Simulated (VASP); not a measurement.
# SnO (P4/nmm) in VASP: further runs, part 2 of 2

VASP 6.6.1. Earlier steps stand in the parts before.

### Step 4. Single point, revPBE+D3(BJ)

This run uses another cell than the first one, of 18.84 Å³/atom.

Input file INCAR:

```
SYSTEM = SnO
PREC     = Accurate       ! precision mode
ENCUT    = 520            ! plane-wave cutoff, eV
EDIFF    = 1E-6           ! SCF threshold, eV
ISMEAR   = -1             ! smearing method
SIGMA    = 0.05           ! smearing width, eV
LREAL    = .FALSE.        ! projectors in reciprocal space
LASPH    = .TRUE.         ! aspherical terms in the spheres
NELM     = 100            ! most SCF steps
ALGO     = Normal         ! electronic algorithm
ISIF     = 2              ! what is computed and relaxed
LWAVE    = .FALSE.        ! write WAVECAR
LCHARG   = .FALSE.        ! write CHGCAR
GGA      = RE             ! functional
IVDW     = 12             ! dispersion correction
NBANDS   = 28             ! bands
```

Input file KPOINTS:

```
Automatic mesh
0
G
  7 7 6
  0 0 0
```

Input file POSCAR:

```
SnO
1.0
    3.8884925471      0.0000000000      0.0000000000
    0.0000000000      3.8884925471      0.0000000000
    0.0000000000      0.0000000000      4.9827594627
Sn O
2 2
Direct
    0.5000000000      0.0000000000      0.7646261400
    0.0000000000      0.5000000000      0.2353738600
    0.0000000000      0.0000000000      0.0000000000
    0.5000000000      0.5000000000      0.0000000000
```

Potentials or basis: VASP PAW PBE potentials, release 64 (Sn_d, O).

Command:

```bash
$ cat potpaw_PBE.64/Sn_d/POTCAR potpaw_PBE.64/O/POTCAR > POTCAR
$ mpirun -np 1 vasp_std > vasp.out
```

OUTCAR:

```text
SYSTEM = SnO
   PREC = Accurate
   ENCUT = 520
   EDIFF = 1E-6
   ISMEAR = -1
   LREAL = .FALSE.
   LASPH = .TRUE.
   NELM = 100
   ISIF = 2
   GGA = RE
   IVDW = 12
 IVDW          = 12

 ion  position               nearest neighbor table
   1  0.500  0.000  0.765-   3 2.27   4 2.27   4 2.27   3 2.27   2 3.61   2 3.61   2 3.61   2 3.61

   2  0.000  0.500  0.235-   3 2.27   4 2.27   3 2.27   4 2.27   1 3.61   1 3.61   1 3.61   1 3.61

   3  0.000  0.000  0.000-   1 2.27   2 2.27   2 2.27   1 2.27
   4  0.500  0.500  0.000-   1 2.27   2 2.27   1 2.27   2 2.27

  LATTYP: Found a simple tetragonal cell.
 ALAT       =     3.8884925471
 C/A-ratio  =     1.2814116016

  Lattice vectors:

 A1 = (   3.8884925471,   0.0000000000,   0.0000000000)
 A2 = (   0.0000000000,   3.8884925471,   0.0000000000)
 A3 = (   0.0000000000,   0.0000000000,   4.9827594627)

Analysis of symmetry for initial positions (statically):
=====================================================================
 Subroutine PRICEL returns:
 Original cell was already a primitive cell.

 Routine SETGRP: Setting up the symmetry group for a
 simple tetragonal supercell.

 Subroutine GETGRP returns: Found 16 space group operations
 (whereof  8 operations were pure point group operations)
 out of a pool of 16 trial point group operations.

The static configuration has the point symmetry D_2d.
 The point group associated with its full space group is D_4h.

Analysis of symmetry for dynamics (positions and initial velocities):
=====================================================================
 Subroutine PRICEL returns:
 Original cell was already a primitive cell.

 Routine SETGRP: Setting up the symmetry group for a
 simple tetragonal supercell.

 Subroutine GETGRP returns: Found 16 space group operations
 (whereof  8 operations were pure point group operations)
 out of a pool of 16 trial point group operations.

The dynamic configuration has the point symmetry D_2d.
 The point group associated with its full space group is D_4h.

 Subroutine INISYM returns: Found 16 space group operations
 (whereof  8 operations are pure point group operations),
 and found     1 'primitive' translations

----------------------------------------------------------------------------------------

                                     Primitive cell

  volume of cell :      75.3412

  direct lattice vectors                    reciprocal lattice vectors
     3.888492547  0.000000000  0.000000000     0.257169067  0.000000000  0.000000000
     0.000000000  3.888492547  0.000000000     0.000000000  0.257169067  0.000000000
     0.000000000  0.000000000  4.982759463     0.000000000  0.000000000  0.200692008

  length of vectors
     3.888492547  3.888492547  4.982759463     0.257169067  0.257169067  0.200692008

  position of ions in fractional coordinates (direct lattice)
     0.500000000  0.000000000  0.764626140
     0.000000000  0.500000000  0.235373860
     0.000000000  0.000000000  0.000000000
     0.500000000  0.500000000  0.000000000

  ion indices of the primitive-cell ions
   primitive index   ion index
                 1           1
                 2           2
                 3           3
                 4           4

----------------------------------------------------------------------------------------

 KPOINTS: Automatic mesh

Automatic generation of k-mesh.
[... 24 lines left out ...]
  0.142857  0.000000  0.000000      4.000000
  0.285714  0.000000  0.000000      4.000000
  0.428571  0.000000  0.000000      4.000000
  0.142857  0.142857  0.000000      4.000000
  0.285714  0.142857  0.000000      8.000000
[... 16 lines left out ...]
  0.285714  0.000000  0.333333      8.000000
  0.428571  0.000000  0.333333      8.000000
 [... further k-points ...]
   k-points           NKPTS =     40   k-points in BZ     NKDIM =     40   number of bands    NBANDS=     28
   number of dos      NEDOS =    301   number of ions     NIONS =      4
   total plane-waves  NPLWV =  36000
   dimension x,y,z NGX =    30 NGY =   30 NGZ =   40
   dimension x,y,z NGXF=    60 NGYF=   60 NGZF=   80
   ions per type =               2   2
   NGX,Y,Z   is equivalent  to a cutoff of  12.83, 12.83, 13.35 a.u.
   NGXF,Y,Z  is equivalent  to a cutoff of  25.65, 25.65, 26.69 a.u.
 SYSTEM =  SnO
   PREC   = accura    normal or accurate (medium, high low for compatibility)
   ISTART =      0    job   : 0-new  1-cont  2-samecut
   ICHARG =      2    charge: 1-file 2-atom 10-const
   ISPIN  =      1    spin polarized calculation?
   LNONCOLLINEAR =      F non collinear calculations
   LSORBIT =      F    spin-orbit coupling
   LASPH  =      T    aspherical Exc in radial PAW
   ENCUT  =  520.0 eV  38.22 Ry    6.18 a.u.   7.23  7.23  9.26*2*pi/ulx,y,z
   NELM   =    100;   NELMIN=  2; NELMDL= -5     # of ELM steps
   EDIFF  = 0.1E-05   stopping-criterion for ELM
   LREAL  =      F    real-space projection
   EDIFFG = 0.1E-04   stopping-criterion for IOM
   NSW    =      0    number of steps for IOM
   IBRION =     -1    ionic relax: 0-MD 1-quasi-New 2-CG
   NFREE  =      0    steps in history (QN), initial steepest desc. (CG)
   ISIF   =      2    stress and relaxation
   ISYM   =      2    0-nonsym 1-usesym 2-fastsym
   POTIM  = 0.5000    time-step for ionic-motion
   TEBEG  =    0.0;   TEEND  =   0.0 temperature during run
   PSTRESS=    0.0 pullay stress
   NELECT =      40.0000    total number of electrons
   NUPDOWN=      -1.0000    fix difference up-down
   EMIN   =  10.00;   EMAX   =-10.00  energy-range for DOS
   EFERMI =   0.00;   METHOD = LEGACY
   ISMEAR =    -1;   SIGMA  =   0.05  broadening in eV -4-tet -1-fermi 0-gaus
   EFERMI_NEDOS =   21; number of points for ismear=-14 and -15
   IALGO  =     38    algorithm
   IMIX   =      4    mixing-type and parameters
     AMIX     =   0.40;   BMIX     =  1.00
     AMIX_MAG =   1.60;   BMIX_MAG =  1.00
  volume/ion in A,a.u.               =      18.84       127.11
  Fermi-wavevector in a.u.,A,eV,Ry     =   1.325615  2.505049 23.908900  1.757255
  Thomas-Fermi vector in A             =   2.455063
   LORBIT       =      0    0 simple, 1 ext, 2 COOP (PROOUT), +10 PAW based schemes
   GGA     = RE    functional components
   LHFCALC =     F    Hartree Fock is set to
   AEXX    =    0.0000 exact exchange contribution
   IVDW    =    12    specifies the selected vdW correction
   LEPSILON=     F    determine dielectric tensor
   LRPA    =     F    only Hartree local field effects (RPA)
 non-spin polarized calculation
  energy-cutoff  :      520.00
  volume of cell :       75.34
 maximum number of plane-waves:      2040
 NGX is ok and might be reduce to    30

 number of electron      39.9999989 magnetization

 Free energy of the ion-electron system (eV)
  ---------------------------------------------------
  ext. energy  EPLUGINS =         0.00000000
  ---------------------------------------------------
  free energy    TOTEN  =       -21.41840707 eV

  energy without entropy =      -21.41835423  energy(sigma->0) =      -21.41838065

 E-fermi :   6.5713     XC(G=0):  -9.7417

 val. band max:        6.2870973241   @ k =   0.0000   0.0000   0.0000
 cond. band min:       6.8676978498   @ k =   0.4286   0.4286   0.0000
 fundamental gap:      0.5806005257
 Fermi energy:         6.5712858588

 k-point     1 :       0.0000    0.0000    0.0000
  band No.  band energies     occupation
      1     -15.4837      2.00000
      2     -15.1567      2.00000
      3     -15.1531      2.00000
      4     -15.1531      2.00000
      5     -15.1324      2.00000
      6     -15.1140      2.00000
[... 733 lines left out ...]
     27      15.1195      0.00000
     28      15.9657      0.00000

 [... further k-points ...]

------------------------ aborting loop because EDIFF is reached ----------------------------------------

 Edisp (eV)   -1.65886

 E8    (eV) :    -1.1492

  FORCE on cell =-STRESS in cart. coord.  units (eV):
  Direction    XX          YY          ZZ          XY          YZ          ZX
  --------------------------------------------------------------------------------------
  -------------------------------------------------------------------------------------
  Total      -1.45011    -1.45011    -1.42174     0.00000     0.00000     0.00000
  in kB     -30.83747   -30.83747   -30.23419     0.00000     0.00000     0.00000
  external pressure =      -30.64 kB  Pullay stress =        0.00 kB

 VOLUME and BASIS-vectors are now :
 -----------------------------------------------------------------------------
  energy-cutoff  :      520.00
  volume of cell :       75.34
      direct lattice vectors                 reciprocal lattice vectors
     3.888492547  0.000000000  0.000000000     0.257169067  0.000000000  0.000000000
     0.000000000  3.888492547  0.000000000     0.000000000  0.257169067  0.000000000
     0.000000000  0.000000000  4.982759463     0.000000000  0.000000000  0.200692008

 POSITION                                       TOTAL-FORCE (eV/Angst)
 -----------------------------------------------------------------------------------
      1.94425      0.00000      3.80995         0.000000      0.000000      0.154948
      0.00000      1.94425      1.17281        -0.000000      0.000000     -0.154948
      0.00000      0.00000      0.00000         0.000000     -0.000000      0.000000
      1.94425      1.94425      0.00000         0.000000      0.000000      0.000000
 -----------------------------------------------------------------------------------
    total drift:                                0.000000      0.000000      0.000000

  FREE ENERGIE OF THE ION-ELECTRON SYSTEM (eV)
  ---------------------------------------------------
  free  energy   TOTEN  =       -23.0772650583 eV

  energy  without entropy=      -23.0772122176  energy(sigma->0) =      -23.07723864
```

It took 39 s on 1 thread of Intel Xeon 6975P-C (Granite Rapids), shared host; peak memory 0.23 GiB.

What came out:

| Item | Value |
| --- | --- |
| Free energy | -23.0773 eV |
| Pressure | -3.1 GPa |
| Largest force | 0.155 eV/Å |
| Band gap on the k mesh | 0.58 eV (least direct gap 1.99 eV) |
| Dispersion energy per atom | -0.415 eV |

Forces on the atoms (eV/Å):
```
Sn   0.000  0.000  0.155
Sn   0.000  0.000 -0.155
O    0.000  0.000  0.000
O    0.000  0.000  0.000
```

Levels at points of the mesh, in eV from the valence-band top:
```
           k point  band 16  band 17  band 18  band 19  band 20  band 21  band 22  band 23  band 24  band 25
(0.00, 0.00, 0.00)    -5.67    -3.07    -2.78    -2.78     0.00     1.99     4.39     4.72     4.72     5.63
(0.00, 0.00, 0.50)    -3.31    -3.13    -2.80    -2.80    -1.91     1.82     3.15     3.15     3.70     7.79
```

Caveat: the cell stands under tension; semilocal functionals underestimate gaps, and a narrow one can read as zero; the PAW data sets were made with another functional, which shifts forces and pressure a little; spin-orbit coupling is left out, which moves the levels of the heavy elements.

### Step 5. Overview

| cell | gap on the mesh (eV) | pressure (GPa) | largest force (eV/Å) |
| --- | --- | --- | --- |
| a = 3.839, b = 3.839, c = 4.919 Å, 4 atoms | 0.45 | 0.0 | 0.35 |
| a = 3.864, b = 3.864, c = 4.951 Å, 4 atoms | 0.52 | -1.6 | 0.09 |
| a = 3.888, b = 3.888, c = 4.983 Å, 4 atoms | 0.58 | -3.1 | 0.15 |

Alike in all rows: task single point; level revPBE+D3(BJ); potentials or basis VASP PAW PBE potentials, release 64 (Sn_d, O); no spin polarisation; k mesh 7 × 7 × 6; cutoff (eV) 520; smearing fermi-dirac 0.05 eV.

Caveats: semilocal functionals underestimate gaps, and a narrow one can read as zero; the PAW data sets were made with another functional, which shifts forces and pressure a little; spin-orbit coupling is left out, which moves the levels of the heavy elements; the cell stands under tension (at least some runs).

Total energies depend on the potentials used, so only differences within one code and one set of settings carry meaning.
